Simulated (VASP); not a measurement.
# Mg3CO3 in VASP: a series of runs

Mg3CO3 is run at these levels: PBE; tasks: single point.

All numbers are computed with VASP 6.6.1; they aren't measurements. Logs are shortened: lines on timing, memory, paths and dates and some standing lists are left out, and cuts for length are marked.

### 1 The cell of the first run

The cell holds a slab with vacuum, 7 atoms: a = 3.009 Å, b = 3.009 Å, c = 23.079 Å, α = 90.00°, β = 90.00°, γ = 120.00°.

### 2 Single point, PBE, collinear spin

Input file INCAR:

```
SYSTEM = Mg3CO3
PREC = Accurate
ENCUT = 520
EDIFF = 1E-6
ISMEAR = 0
SIGMA = 0.05
LREAL = .False.
LASPH = .True.
NELM = 150
ALGO = Normal
ISIF = 2
LWAVE = .False.
LCHARG = .True.
ISPIN = 2
MAGMOM = 0 0 0 0 0 0 2
LORBIT = 11
LDIPOL = .True.
IDIPOL = 3
DIPOL = 0.5 0.5 0.348
GGA = PE
LELF = .True.
LVHAR = .True.
LVACPOTAV = .True.
NBANDS = 27
```

Input file KPOINTS:

```
regular mesh
0
Gamma
  9 9 1
  0 0 0
```

Input file POSCAR:

```
Mg3CO3
1.0
    3.0085896345      0.0000000000      0.0000000000
   -1.5042948172      2.6055150530      0.0000000000
    0.0000000000      0.0000000000     23.0789991983
O Mg C
3 3 1
Direct
    0.3333333333      0.6666666667      0.1733177408
    0.0000000000      0.0000000000      0.2797566348
    0.6666666667      0.3333333333      0.3878522578
    0.6666666667      0.3333333333      0.2265371878
    0.3333333333      0.6666666667      0.3281901435
    0.0000000000      0.0000000000      0.4367173425
    0.0000000000      0.0000000000      0.6070020228
```

Potentials or basis: VASP PAW PBE potentials, release 64 (O, Mg, C).

Launch:

```console
$ cat potpaw_PBE.64/O/POTCAR potpaw_PBE.64/Mg/POTCAR potpaw_PBE.64/C/POTCAR > POTCAR
$ mpirun -np 1 vasp_std > vasp.out
```

OUTCAR:

```text
SYSTEM = Mg3CO3
   PREC = Accurate
   ENCUT = 520
   EDIFF = 1E-6
   ISMEAR = 0
   LREAL = .False.
   LASPH = .True.
   NELM = 150
   ISIF = 2
   ISPIN = 2
   LORBIT = 11
   GGA = PE

 ion  position               nearest neighbor table
   1  0.333  0.667  0.173-   4 2.13   4 2.13   4 2.13
   2  0.000  0.000  0.280-   5 2.07   5 2.07   5 2.07   4 2.13   4 2.13   4 2.13
   3  0.667  0.333  0.388-   6 2.07   6 2.07   6 2.07   5 2.22   5 2.22   5 2.22
   4  0.667  0.333  0.227-   1 2.13   2 2.13   1 2.13   2 2.13   2 2.13   1 2.13   5 2.92   5 2.92
                             5 2.92
   5  0.333  0.667  0.328-   2 2.07   2 2.07   2 2.07   3 2.22   3 2.22   3 2.22   4 2.92   4 2.92
                             4 2.92   6 3.05   6 3.05   6 3.05
   6  0.000  0.000  0.437-   3 2.07   3 2.07   3 2.07   5 3.05   5 3.05   5 3.05
   7  0.000  0.000  0.607-

  LATTYP: Found a hexagonal cell.
 ALAT       =     3.0085896345
 C/A-ratio  =     7.6710359345

  Lattice vectors:

 A1 = (   3.0085896345,   0.0000000000,   0.0000000000)
 A2 = (  -1.5042948172,   2.6055150530,   0.0000000000)
 A3 = (   0.0000000000,   0.0000000000,  23.0789991983)

Analysis of symmetry for initial positions (statically):
=====================================================================
 Subroutine PRICEL returns:
 Original cell was already a primitive cell.

 Routine SETGRP: Setting up the symmetry group for a
 hexagonal supercell.

 Subroutine GETGRP returns: Found  6 space group operations
 (whereof  6 operations were pure point group operations)
 out of a pool of 24 trial point group operations.

The static configuration has the point symmetry C_3v.

Analysis of symmetry for dynamics (positions and initial velocities):
=====================================================================
 Subroutine PRICEL returns:
 Original cell was already a primitive cell.

 Routine SETGRP: Setting up the symmetry group for a
 hexagonal supercell.

 Subroutine GETGRP returns: Found  6 space group operations
 (whereof  6 operations were pure point group operations)
 out of a pool of 24 trial point group operations.

The dynamic configuration has the point symmetry C_3v.

Analysis of structural, dynamic, and magnetic symmetry:
=====================================================================
 Subroutine PRICEL returns:
 Original cell was already a primitive cell.

 Routine SETGRP: Setting up the symmetry group for a
 hexagonal supercell.

[... 147 lines left out ...]
  ---------------------------------------------------
  ext. energy  EPLUGINS =         0.00000000
  ---------------------------------------------------
  free energy    TOTEN  =       -32.71852628 eV

  energy without entropy =      -32.70849429  energy(sigma->0) =      -32.71351028

 E-fermi :  -2.9682     XC(G=0):  -5.3609

 val. band max:       -2.9704277752   @ k =   0.2222   0.1111   0.0000
 cond. band min:      -2.9394306338   @ k =   0.3333   0.2222   0.0000
 fundamental gap:      0.0309971414
 Fermi energy:        -2.9682295532

 spin component 1

 k-point     1 :       0.0000    0.0000    0.0000
  band No.  band energies     occupation
      1     -22.9984      1.00000
      2     -21.8391      1.00000
      3     -18.6845      1.00000
      4     -12.6274      1.00000
      5      -9.9253      1.00000
      6      -7.6350      1.00000
[... 337 lines left out ...]
     25       8.0327      0.00000
     26       8.1080      0.00000
 Fermi energy:        -2.9682295532

 spin component 2

 k-point     1 :       0.0000    0.0000    0.0000
  band No.  band energies     occupation
      1     -23.0077      1.00000
      2     -21.8395      1.00000
      3     -18.6838      1.00000
      4     -11.6857      1.00000
      5      -9.9450      1.00000
      6      -7.6464      1.00000
[... 337 lines left out ...]
     25       8.0601      0.00000
     26       8.1603      0.00000
 [bands above 26 left out]

------------------------ aborting loop because EDIFF is reached ----------------------------------------

  FORCE on cell =-STRESS in cart. coord.  units (eV):
  Direction    XX          YY          ZZ          XY          YZ          ZX
  --------------------------------------------------------------------------------------
  -------------------------------------------------------------------------------------
  Total       -1.9753164     -1.9753164     -1.6914940     -0.0000000      0.0000000      0.0000000
  in kB      -17.4933801    -17.4933801    -14.9798527     -0.0000000      0.0000000      0.0000000
  external PRESSURE =     -16.6555376 kB  Pullay stress =       0.0000000 kB

 VOLUME and BASIS-vectors are now :
 -----------------------------------------------------------------------------
  energy-cutoff  :      520.00
  volume of cell :      180.91
      direct lattice vectors                 reciprocal lattice vectors
     3.008589634  0.000000000  0.000000000     0.332381654  0.191900638  0.000000000
    -1.504294817  2.605515053  0.000000000     0.000000000  0.383801275  0.000000000
     0.000000000  0.000000000 23.078999198     0.000000000  0.000000000  0.043329435

 POSITION                                       TOTAL-FORCE (eV/Angst)
 -----------------------------------------------------------------------------------
     -0.00000      1.73701      4.00000        -0.000000      0.000000      1.525710
      0.00000      0.00000      6.45650        -0.000000     -0.000000      1.438854
      1.50429      0.86851      8.95124         0.000000     -0.000000      0.113721
      1.50429      0.86851      5.22825         0.000000     -0.000000     -2.907496
     -0.00000      1.73701      7.57430        -0.000000     -0.000000     -0.066459
      0.00000      0.00000     10.07900        -0.000000     -0.000000      0.213325
      0.00000      0.00000     14.00900        -0.000000     -0.000000     -0.317655
 -----------------------------------------------------------------------------------
    total drift:                                0.000000     -0.000000     -0.000859

  FREE ENERGIE OF THE ION-ELECTRON SYSTEM (eV)
  ---------------------------------------------------
  free  energy   TOTEN  =       -32.7185262820 eV

  energy  without entropy=      -32.7084942878  energy(sigma->0) =      -32.71351028

 vacuum level on the upper side and lower side of the slab         3.257         7.058

 total charge

# of ion       s       p       d       tot
------------------------------------------
    1        1.594   3.218   0.000   4.811
    2        1.547   3.555   0.000   5.102
    3        1.555   3.515   0.000   5.069
    4        0.151   0.167   0.069   0.386
    5        0.149   0.172   0.074   0.394
    6        0.181   0.147   0.047   0.375
    7        1.062   0.877   0.000   1.939
--------------------------------------------------
tot          6.238  11.650   0.189  18.077

 magnetization (x)

# of ion       s       p       d       tot
------------------------------------------
    1       -0.000   0.000   0.000   0.000
    2        0.000   0.000   0.000   0.000
    3        0.000  -0.007   0.000  -0.006
    4       -0.000   0.000  -0.000  -0.000
    5        0.000  -0.000  -0.000   0.000
    6       -0.002  -0.003  -0.000  -0.004
    7        0.017   0.381   0.000   0.398
--------------------------------------------------
tot          0.016   0.373  -0.000   0.388
```

OSZICAR:

```text
N       E                     dE             d eps       ncg     rms          rms(c)
DAV:   1     0.181756367683E+03    0.18176E+03   -0.11253E+04  1312   0.829E+02
DAV:   2    -0.164782847853E+02   -0.19823E+03   -0.18664E+03  1734   0.198E+02
DAV:   3    -0.406398335845E+02   -0.24162E+02   -0.23818E+02  1658   0.726E+01
[... 13 lines left out ...]
DAV:  78    -0.327183531873E+02   -0.71478E-04   -0.34985E-04  1417   0.291E-02    0.521E-02
DAV:  79    -0.327184685282E+02   -0.11534E-03   -0.16588E-04  1454   0.240E-02    0.314E-02
DAV:  80    -0.327185133147E+02   -0.44786E-04   -0.13902E-05  1469   0.942E-03    0.176E-02
DAV:  81    -0.327185253638E+02   -0.12049E-04   -0.28721E-06  1311   0.423E-03    0.190E-02
DAV:  82    -0.327185262820E+02   -0.91822E-06   -0.11626E-06  1107   0.222E-03
   1 F= -.32718526E+02 E0= -.32713510E+02  d E =-.100320E-01  mag=     0.7654
```

stdout:

```text
POSCAR found type information on POSCAR O MgC
 POSCAR found :  3 types and       7 ions
 scaLAPACK will be used
 LDA part: xc-table for (Slater+PW92), standard interpolation
 POSCAR, INCAR and KPOINTS ok, starting setup
 FFT: planning ... GRIDC
 FFT: planning ... GRID_SOFT
 FFT: planning ... GRID
 WAVECAR not read
 entering main loop
 -----------------------------------------------------------------------------
|                                                                             |
|           W    W    AA    RRRRR   N    N  II  N    N   GGGG   !!!           |
|           W    W   A  A   R    R  NN   N  II  NN   N  G    G  !!!           |
|           W    W  A    A  R    R  N N  N  II  N N  N  G       !!!           |
|           W WW W  AAAAAA  RRRRR   N  N N  II  N  N N  G  GGG   !            |
|           WW  WW  A    A  R   R   N   NN  II  N   NN  G    G                |
|           W    W  A    A  R    R  N    N  II  N    N   GGGG   !!!           |
|                                                                             |
|     Did not find any points to average over, which means that no vacuum     |
|     field-free region was found. Please increase the size of  your cell     |
|     in the dimension of the dipole correction to obtain accurate            |
|     workfunction values.                                                    |
|                                                                             |
 -----------------------------------------------------------------------------
```

It took 11 min on 1 thread of Oxide Virtual Turin-like, shared host; peak memory 0.41 GiB.

What came out:

| Quantity | Value |
| --- | --- |
| Free energy | -32.7185 eV |
| Largest force | 2.907 eV/Å |
| Net moment | 0.76 μB per cell |
| Site moments | O +0.00, -0.01 (each value once); Mg -0.00, +0.00 (each value once); C +0.40 μB |
| Valence electrons inside the program's atomic spheres | O 4.81, 5.10, 5.07; Mg 0.39, 0.38 (each value once); C 1.94 |

Forces on the atoms (eV/Å):
```
O    0.000  0.000  1.526
O    0.000  0.000  1.439
O    0.000  0.000  0.114
Mg   0.000  0.000 -2.907
Mg   0.000  0.000 -0.066
Mg   0.000  0.000  0.213
C    0.000  0.000 -0.318
```

Levels at points of the mesh, in eV from the Fermi level:
Spin up:
```
           k point  band 11  band 12  band 13  band 14  band 15  band 16  band 17  band 18
(0.00, 0.00, 0.00)    -2.15    -1.02    -0.54     0.41     0.41     2.53     2.53     2.88
```
Spin down:
```csv
k point,band 12,band 13,band 14,band 15,band 16,band 17
"(0.00, 0.00, 0.00)",-0.66,0.41,0.41,0.63,2.94,3.05
```

Caveat: a moment this small can come from the mesh or the smearing.

### 3 Single point, PBE, collinear spin

Input file INCAR:

```
SYSTEM = Mg3CO3
ALGO     = Normal         ! electronic algorithm
DIPOL    = 0.5 0.5 0.334
EDIFF    = 1E-6           ! SCF threshold, eV
ENCUT    = 520            ! plane-wave cutoff, eV
GGA      = PE             ! functional
IDIPOL   = 3            
ISIF     = 2              ! what is computed and relaxed
ISMEAR   = 0              ! smearing method
ISPIN    = 2              ! spin polarisation
LASPH    = .TRUE.         ! aspherical terms in the spheres
LCHARG   = .TRUE.         ! write CHGCAR
LDIPOL   = .TRUE.       
LELF     = .TRUE.         ! ELF
LORBIT   = 11             ! projections on sites
LREAL    = .FALSE.        ! projectors in reciprocal space
LVACPOTAV= .TRUE.       
LVHAR    = .TRUE.       
LWAVE    = .FALSE.        ! write WAVECAR
MAGMOM   = 0 0 0 0 0 0 2  ! initial moments
NBANDS   = 27             ! bands
NELM     = 150            ! most SCF steps
PREC     = Accurate       ! precision mode
SIGMA    = 0.05           ! smearing width, eV
```

Input file KPOINTS:

```
k-points
0
G
  9 9 1
  0 0 0
```

Edit POSCAR of step 2 so:

```diff
@@ -14,2 +14,2 @@
     0.0000000000      0.0000000000      0.4367173425
-    0.0000000000      0.0000000000      0.6070020228
+    0.3333333333     -0.3333333333      0.5060444388
```

Potentials or basis: VASP PAW PBE potentials, release 64 (O, Mg, C).

Launch:

```console
$ cat potpaw_PBE.64/O/POTCAR potpaw_PBE.64/Mg/POTCAR potpaw_PBE.64/C/POTCAR > POTCAR
$ mpirun -np 1 vasp_std > vasp.out
```

Wall time 20 min (1 thread of Oxide Virtual Turin-like, shared host); peak memory 0.42 GiB.

It converged, with:

* Free energy: -35.0574 eV
* Largest force: 2.481 eV/Å
* Net moment: 1.19 μB per cell
* Site moments: O +0.01, +0.05 (each value once); Mg -0.00, +0.00, +0.03; C +0.53 μB
* Valence electrons inside the program's atomic spheres: O 4.81, 5.10, 5.07; Mg 0.39, 0.40 (each value once); C 2.07

Forces on the atoms (eV/Å):
```
O    0.000  0.000  1.309
O    0.000  0.000  0.974
O    0.000  0.000 -0.273
Mg   0.000  0.000 -2.481
Mg   0.000  0.000  0.499
Mg   0.000  0.000  0.156
C    0.000  0.000 -0.184
```

Levels at points of the mesh, in eV from the Fermi level:
Spin up:
| k point | band 12 | band 13 | band 14 | band 15 | band 16 | band 17 | band 18 | band 19 |
| --- | --- | --- | --- | --- | --- | --- | --- | --- |
| (0.00, 0.00, 0.00) | -0.55 | 0.42 | 0.42 | 1.97 | 1.97 | 3.44 | 5.13 | 6.04 |
Spin down:
```
           k point  band 11  band 12  band 13  band 14  band 15  band 16  band 17  band 18
(0.00, 0.00, 0.00)    -0.71    -0.09     0.42     0.42     2.84     2.84     3.64     5.23
```

Caveat: a moment this small can come from the mesh or the smearing.
